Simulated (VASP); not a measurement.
# Al (P6_3/mmc) in VASP: elastic constants with LDA

Aim: the elastic constants of Al with LDA.

Everything below comes from runs of VASP 6.6.1. Logs are shortened: lines on timing, memory, paths and dates and some standing lists are left out, and cuts for length are marked.

## (1) The cell of the first run

Symmetry: P6_3/mmc, No. 194, hexagonal system. Conventional cell: a = 2.655 Å, b = 2.655 Å, c = 8.703 Å, α = 90.00°, β = 90.00°, γ = 120.00°. Al (site symmetry -3m) has 12 Al at 2.66 Å within 3.5 Å. Within 3.5 Å of Al (site symmetry -6m2) lie 12 Al at 2.66 Å.

This isn't the form of Al at room conditions, which is fcc.

## (2) Elastic constants, LDA

File INCAR:

```
PREC = Accurate ; ENCUT = 600
EDIFF = 1E-8 ; ISMEAR = -1
SIGMA = 0.15 ; LREAL = False
LASPH = True ; NELM = 80
ALGO = Normal ; ISIF = 3
LWAVE = False ; LCHARG = True
NBANDS = 14 ; IBRION = 6
NFREE = 2 ; POTIM = 0.015
NSW = 1 ; KPAR = 4
```

File KPOINTS:

```
regular mesh
0
Gamma
  18 18 6
```

File POSCAR:

```
Al
1.0
    2.6550423864      0.0000000000      0.0000000000
   -1.3275211932      2.2993341547      0.0000000000
    0.0000000000      0.0000000000      8.7031864688
Al
4
Direct
    0.0000000000      0.0000000000      0.0000000000
    0.3333333333      0.6666666667      0.2500000000
    0.0000000000      0.0000000000      0.5000000000
    0.6666666667      0.3333333333      0.7500000000
```

Potentials or basis: VASP PAW LDA potentials, release 64 (Al).

Run with:

```sh
cat potpaw_LDA.64/Al/POTCAR > POTCAR
mpirun -np 4 vasp_std > vasp.out
```

OUTCAR:

```text
PREC = Accurate
   ENCUT = 600
   EDIFF = 1E-8
   ISMEAR = -1
   LREAL = False
   LASPH = True
   NELM = 80
   ISIF = 3
   IBRION = 6
   NFREE = 2
   POTIM = 0.015
   NSW = 1

 ion  position               nearest neighbor table
   1  0.000  0.000  0.000-   2 2.66   4 2.66   2 2.66   4 2.66   4 2.66   2 2.66
   2  0.333  0.667  0.250-   1 2.66   3 2.66   1 2.66   3 2.66   1 2.66   3 2.66
   3  0.000  0.000  0.500-   2 2.66   4 2.66   2 2.66   4 2.66   4 2.66   2 2.66
   4  0.667  0.333  0.750-   1 2.66   3 2.66   1 2.66   3 2.66   1 2.66   3 2.66

  LATTYP: Found a hexagonal cell.
 ALAT       =     2.6550423864
 C/A-ratio  =     3.2779840026

  Lattice vectors:

 A1 = (   2.6550423864,   0.0000000000,   0.0000000000)
 A2 = (  -1.3275211932,   2.2993341547,   0.0000000000)
 A3 = (   0.0000000000,   0.0000000000,   8.7031864688)

Analysis of symmetry for initial positions (statically):
=====================================================================
 Subroutine PRICEL returns:
 Original cell was already a primitive cell.

 Routine SETGRP: Setting up the symmetry group for a
 hexagonal supercell.

 Subroutine GETGRP returns: Found 24 space group operations
 (whereof 12 operations were pure point group operations)
 out of a pool of 24 trial point group operations.

The static configuration has the point symmetry D_3d.
 The point group associated with its full space group is D_6h.

Analysis of symmetry for dynamics (positions and initial velocities):
=====================================================================
 Subroutine PRICEL returns:
 Original cell was already a primitive cell.

 Routine SETGRP: Setting up the symmetry group for a
 hexagonal supercell.

 Subroutine GETGRP returns: Found 24 space group operations
 (whereof 12 operations were pure point group operations)
 out of a pool of 24 trial point group operations.

The dynamic configuration has the point symmetry D_3d.
 The point group associated with its full space group is D_6h.

 Subroutine INISYM returns: Found 24 space group operations
 (whereof 12 operations are pure point group operations),
 and found     1 'primitive' translations

----------------------------------------------------------------------------------------

                                     Primitive cell

  volume of cell :      53.1315

  direct lattice vectors                    reciprocal lattice vectors
     2.655042386  0.000000000  0.000000000     0.376641821  0.217454257  0.000000000
    -1.327521193  2.299334155  0.000000000     0.000000000  0.434908514  0.000000000
     0.000000000  0.000000000  8.703186469     0.000000000  0.000000000  0.114900445

  length of vectors
     2.655042386  2.655042386  8.703186469     0.434908514  0.434908514  0.114900445

  position of ions in fractional coordinates (direct lattice)
     0.000000000  0.000000000  0.000000000
     0.333333333  0.666666667  0.250000000
     0.000000000  0.000000000  0.500000000
     0.666666667  0.333333333  0.750000000

  ion indices of the primitive-cell ions
   primitive index   ion index
                 1           1
                 2           2
                 3           3
                 4           4

----------------------------------------------------------------------------------------

 KPOINTS: regular mesh

Automatic generation of k-mesh.
 Grid dimensions read from file:
 generate k-points for:   18   18    6

 Generating k-lattice:

  Cartesian coordinates                     Fractional coordinates (reciprocal lattice)
     0.020924546  0.012080792  0.000000000     0.055555556  0.000000000  0.000000000
     0.000000000  0.024161584  0.000000000     0.000000000  0.055555556  0.000000000
     0.000000000  0.000000000  0.019150074     0.000000000  0.000000000  0.166666667

  Length of vectors
     0.024161584  0.024161584  0.019150074

  Shift w.r.t. Gamma in fractional coordinates (k-lattice)
     0.000000000  0.000000000  0.000000000

 Subroutine IBZKPT returns following result:
[... 76 lines left out ...]
   AEXX    =    0.0000 exact exchange contribution
   IVDW    =     0    specifies the selected vdW correction
   LEPSILON=     F    determine dielectric tensor
   LRPA    =     F    only Hartree local field effects (RPA)
 finite differences with symmetry
 non-spin polarized calculation
  energy-cutoff  :      600.00
  volume of cell :       53.13
 maximum number of plane-waves:      1792
 NGX is ok and might be reduce to    24
   NGX = 11   NGY = 11   NGZ = 35

--------------------------------------- Ionic step        1  -------------------------------------------

 number of electron      12.0000000 magnetization

 Free energy of the ion-electron system (eV)
  ---------------------------------------------------
  ext. energy  EPLUGINS =         0.00000000
  ---------------------------------------------------
  free energy    TOTEN  =       -16.15360893 eV

  energy without entropy =      -16.05481272  energy(sigma->0) =      -16.10421083

------------------------ aborting loop because EDIFF is reached ----------------------------------------

  FORCE on cell =-STRESS in cart. coord.  units (eV):
  Direction    XX          YY          ZZ          XY          YZ          ZX
  --------------------------------------------------------------------------------------
  -------------------------------------------------------------------------------------
  Total        7.3744826      7.3744826      7.3747615      0.0000000      0.0000000     -0.0000000
  in kB      222.3772204    222.3772204    222.3856328      0.0000000      0.0000000     -0.0000000
  external PRESSURE =     222.3800245 kB  Pullay stress =       0.0000000 kB
[... 95 lines left out ...]
  FREE ENERGIE OF THE ION-ELECTRON SYSTEM (eV)
  ---------------------------------------------------
  free  energy   TOTEN  =       -16.0319190391 eV

  energy  without entropy=      -15.9344352298  energy(sigma->0) =      -15.98317713

[... ionic steps 4 to 18 ...]

--------------------------------------- Ionic step       19  -------------------------------------------

 number of electron      12.0000000 magnetization

------------------------ aborting loop because EDIFF is reached ----------------------------------------
[... 71 lines left out ...]
--------------------------------------- Ionic step       21  -------------------------------------------

 number of electron      12.0000000 magnetization

 Free energy of the ion-electron system (eV)
  ---------------------------------------------------
  ext. energy  EPLUGINS =         0.00000000
  ---------------------------------------------------
  free energy    TOTEN  =       -16.15249827 eV

  energy without entropy =      -16.05371311  energy(sigma->0) =      -16.10310569

 E-fermi :  10.2057     XC(G=0): -11.1718

 val. band max:       10.1954309649   @ k =  -0.1111   0.3889   0.1667
 cond. band min:      10.2082542776   @ k =   0.2222   0.2222   0.3333
 fundamental gap:      0.0128233127
 Fermi energy:        10.2057032085

 k-point     1 :       0.0000    0.0000    0.0000
  band No.  band energies     occupation
      1      -2.4410      2.00000
      2      -0.5330      2.00000
      3      -0.4883      2.00000
      4       4.7683      2.00000
      5       5.4783      2.00000
      6      14.0253      0.00000
      7      14.0478      0.00000
      8      22.4864      0.00000
      9      22.4864      0.00000
     10      22.5778      0.00000
     11      22.5778      0.00000
     12      23.4209      0.00000
     13      23.4231      0.00000
     14      23.4429      0.00000
[... 377 lines left out ...]
      1       3.1742      2.00000
      2       4.9378      2.00000
      3       4.9853      2.00000
      4       6.0686      2.00000
      5       7.9581      2.00000
      6       8.0144      2.00000
      7      10.0640      1.44015
      8      10.9522      0.01370
      9      12.7703      0.00000
     10      12.8827      0.00000
     11      14.8336      0.00000
     12      15.1118      0.00000
     13      15.7538      0.00000
     14      19.3012      0.00000

 [... further k-points ...]

------------------------ aborting loop because EDIFF is reached ----------------------------------------

  FORCE on cell =-STRESS in cart. coord.  units (eV):
  Direction    XX          YY          ZZ          XY          YZ          ZX
  --------------------------------------------------------------------------------------
  -------------------------------------------------------------------------------------
  Total        7.3764401      7.3764401      7.3798432      0.0000000      0.0000000      0.0000000
  in kB      222.4362514    222.4362514    222.5388714      0.0000000      0.0000000      0.0000000
  external PRESSURE =     222.4704581 kB  Pullay stress =       0.0000000 kB
[... 19 lines left out ...]
  FREE ENERGIE OF THE ION-ELECTRON SYSTEM (eV)
  ---------------------------------------------------
  free  energy   TOTEN  =       -16.1524982725 eV

  energy  without entropy=      -16.0537131139  energy(sigma->0) =      -16.10310569

 INTERNAL STRAIN TENSORS FROM STRAINED CELLS
 ============================================

 INTERNAL STRAIN TENSOR FOR ION    1 for displacements in x,y,z  (eV/Angst):
          X           Y           Z          XY          YZ          ZX
  --------------------------------------------------------------------------------
  x    -0.00000     0.00000     0.00000     0.00000     0.00000     0.00000
  y     0.00000     0.00000     0.00000     0.00000     0.00000     0.00000
  z     0.00000    -0.00000     0.00000     0.00000     0.00000     0.00000

 INTERNAL STRAIN TENSORS FROM DISPLACED ATOMS
 ============================================

 INTERNAL STRAIN TENSOR FOR ION    1 for displacements in x,y,z  (eV/Angst):
          X           Y           Z          XY          YZ          ZX
  --------------------------------------------------------------------------------
  x     0.00000     0.00000     0.00000     0.00000     0.00000     0.00000
  y     0.00000     0.00000     0.00000     0.00000     0.00000     0.00000
  z     0.00000     0.00000     0.00000     0.00000     0.00000     0.00000

 INTERNAL STRAIN TENSOR FOR ION    4 for displacements in x,y,z  (eV/Angst):
          X           Y           Z          XY          YZ          ZX
  --------------------------------------------------------------------------------
  x     0.00000     0.00000     0.00000    -1.16139     0.00000     0.00000
  y    -1.16139     1.16139     0.00000     0.00000     0.00000     0.00000
  z     0.00000    -0.00000     0.00000     0.00000    -0.00000     0.00000

 Eigenvectors and eigenvalues of the dynamical matrix
 ----------------------------------------------------

   1 f  =   13.350653 THz    83.884624 2PiTHz  445.329836 cm-1    55.213838 meV
             X         Y         Z           dx          dy          dz
      0.000000  0.000000  0.000000     0.000000    0.000000   -0.499998
     -0.000000  1.532889  2.175797     0.000000    0.000000    0.500002
      0.000000  0.000000  4.351593     0.000000    0.000000   -0.499998
      1.327521  0.766445  6.527390    -0.000000   -0.000000    0.500002
[... 71 lines left out ...]
  12 f/i=    0.000125 THz     0.000786 2PiTHz    0.004172 cm-1     0.000517 meV
             X         Y         Z           dx          dy          dz
      0.000000  0.000000  0.000000     0.495255   -0.068644    0.000000
     -0.000000  1.532889  2.175797     0.495276   -0.068647    0.000000
      0.000000  0.000000  4.351593     0.495255   -0.068644    0.000000
      1.327521  0.766445  6.527390     0.495276   -0.068647    0.000000

--------------------------------------------------------------------------------------------------------

 ELASTIC MODULI CONTR FROM IONIC RELAXATION (kBar)
 Direction    XX          YY          ZZ          XY          YZ          ZX
 --------------------------------------------------------------------------------
 XX         -34.6085     34.6085     -0.0000     -0.0000      0.0000      0.0000
 YY          34.6085    -34.6085      0.0000      0.0000     -0.0000      0.0000
 ZZ          -0.0000      0.0000     -0.0000      0.0000      0.0000      0.0000
 XY          -0.0000      0.0000      0.0000    -34.6085     -0.0000      0.0000
 YZ           0.0000     -0.0000      0.0000     -0.0000     -0.0000      0.0000
 ZX           0.0000      0.0000      0.0000      0.0000      0.0000      0.0000
 --------------------------------------------------------------------------------

 TOTAL ELASTIC MODULI (kBar)
 Direction    XX          YY          ZZ          XY          YZ          ZX
 --------------------------------------------------------------------------------
 XX        2579.6146   1107.2355    843.7029     -0.0000     -0.0000      0.0000
 YY        1107.2355   2579.6146    843.7029      0.0000     -0.0000      0.0000
 ZZ         843.7029    843.7029   2760.9737      0.0000      0.0000     -0.0000
 XY          -0.0000      0.0000      0.0000    736.1895     -0.0000      0.0000
 YZ          -0.0000     -0.0000      0.0000     -0.0000    595.1103      0.0000
 ZX           0.0000      0.0000     -0.0000      0.0000      0.0000    595.1103
 --------------------------------------------------------------------------------
```

It took 26 min on 4 MPI ranks of Oxide Virtual Turin-like, shared host; peak memory 0.78 GiB.

What came out:

* Voigt bulk modulus: 172 GPa
* Highest phonon frequency at Γ: 445 cm⁻¹

Phonon frequencies in cm⁻¹ (negative: imaginary):
```tsv
q point	frequencies
(0.000, 0.000, 0.000)	0 0 0 128 128 154 154 204 204 316 318 445
```

Elastic tensor in Voigt notation (GPa, in the Cartesian axes of the cell as first typed):
```
280 133 107   0   0   0
133 280 107   0   0   0
107 107 298   0   0   0
  0   0   0  60   0   0
  0   0   0   0  60   0
  0   0   0   0   0  74
```

Clamped-ion elastic tensor (GPa):
```
284 130 107   0   0   0
130 284 107   0   0   0
107 107 298   0   0   0
  0   0   0  60   0   0
  0   0   0   0  60   0
  0   0   0   0   0  77
```

Note on the elastic constants: the cell is under a pressure of 22.2 GPa, the mean of the first three numbers on OUTCAR's first "in kB" line. With IBRION = 6, VASP's tables follow a convention in which the nine constants of the upper-left block (C11, C12, …, C33) lack the cell's pressure, while stability, moduli and sound speeds follow from the slopes of stress against strain, which include it. So 22.2 GPa was added to those nine, and the others, such as C44, are unchanged. That makes C11 280 GPa in place of 258, and the Voigt bulk modulus 172 GPa in place of 150. The table in the OUTCAR excerpt is as VASP printed it.

Caveat: the cell is under stress, which shifts elastic constants.
